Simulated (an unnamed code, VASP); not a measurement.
# Li2SnF3: VASP beside the unnamed code

```xyz
6
Lattice="3.0461 0.0000 0.0000 -1.5230 2.6380 0.0000 0.0000 0.0000 8.7356" Properties=species:S:1:pos:R:3 pbc="T T T"
Li    0.0000    0.0000    4.5391
Li    0.0000    1.7586    6.7982
Sn    0.0000    1.7586    1.2575
F     0.0000    0.0000    7.8779
F     0.0000    1.7586    3.4529
F     1.5230    0.8793    5.6401
```

Alike in both runs: task single point; functional PBE; dispersion D3(BJ); k mesh 12 × 12 × 6; occupations gaussian, width 0.1 eV; no spin polarisation.

|  | VASP | unnamed code |
| --- | --- | --- |
| version | VASP 6.6.1 | unnamed code |
| potentials or method | VASP PAW PBE potentials, release 64 (Li_sv, Sn_d, F) | scalar-relativistic, plane waves, PAW |
| plane-wave cutoff (eV) | 520 | 420 |
| valence electrons in the cell | 41 | 41 |

|  | VASP | unnamed code | unnamed code less VASP |
| --- | --- | --- | --- |
| gap on the k mesh at the Fermi level (eV) | none | none | - |
| rms of the force components (eV/Å) | 0.013 | 0.001 | -0.0126 |

Atom by atom the forces differ by 0.014 eV/Å (rms over components). A gap of «none» marks a metal or a gap that the smearing closes.

Noted on VASP's run: the cutoff is under 1.25 times that of the potentials, so the pressure is a little rough.

Cost of the runs:

- unnamed code: 186 s of wall time on 1 thread of an Arm Neoverse N1, started by `dft run input.yaml --threads 1 --pin off --max-ram 2560MiB --backend cpu --events-out ev --progress --plain --runs-dir out`.

Each time is that of a single run on a shared host, so it is rough. A run may also have computed things that aren't shown. The unnamed code was a development build. These times show the scale of the cost.
